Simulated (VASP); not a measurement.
Input of a VASP 6.6.1 run:

Contents of POSCAR:

```
InAs
1.0
   -0.1270762060      3.0496978860      3.0496978860
    3.0496978860     -0.1270762060      3.0496978860
    3.0496978860      3.0496978860     -0.1270762060
In As
1 1
Direct
   -0.0032248603     -0.0032248603     -0.0032248603
    0.2532248603      0.2532248603      0.2532248603
```

File INCAR.step1:

```
PREC = Accurate ; ENCUT = 560
ISMEAR = -1 ; SIGMA = 0.02
LREAL = False ; LASPH = True
NELM = 120 ; NBANDS = 21
GGA = PE ; ALGO = Normal
EDIFF = 1E-5 ; LWAVE = True
LCHARG = False ; GGA_COMPAT = False
```

INCAR.step2

```
PREC = Accurate ; ENCUT = 560
EDIFF = 1E-6 ; ISMEAR = -1
SIGMA = 0.02 ; LREAL = False
LASPH = True ; NELM = 120
ALGO = Normal ; ISIF = 2
LWAVE = False ; LCHARG = True
METAGGA = R2SCAN ; LMIXTAU = True
LELF = True ; LVHAR = True
NBANDS = 21 ; ISTART = 1
GGA_COMPAT = False
```

KPOINTS

```
Automatic mesh
0
Gamma
  8 8 8
```

Potentials or basis: VASP PAW PBE potentials, release 64 (In_d, As_d).

Run with:

```console
$ cat potpaw_PBE.64/In_d/POTCAR potpaw_PBE.64/As_d/POTCAR > POTCAR
$ cp INCAR.step1 INCAR
$ mpirun -np 1 vasp_std > vasp.out
$ cp INCAR.step2 INCAR
$ mpirun -np 1 vasp_std > vasp.out
```

(1) Estimate the largest force.

(2) Estimate the band gap on the k mesh.

(3) Estimate the pressure.

## Answers

(1) 0.007 eV/Å.

(2) 0.24 eV (least direct gap 0.35 eV).

(3) -2.8 GPa.

Caveat: the cell differs from its parent crystal (epitaxial 111 strain +4.0%); semilocal functionals underestimate gaps, and a narrow one can read as zero; the PAW data sets were made with another functional, which shifts forces and pressure a little; spin-orbit coupling is left out, which moves the levels of the heavy elements.

The r2SCAN single point behind this (2 atoms in its input) needed 3.1 min of wall time on one MPI rank of AMD EPYC 9R45 (Zen 5). The host was shared with other jobs.
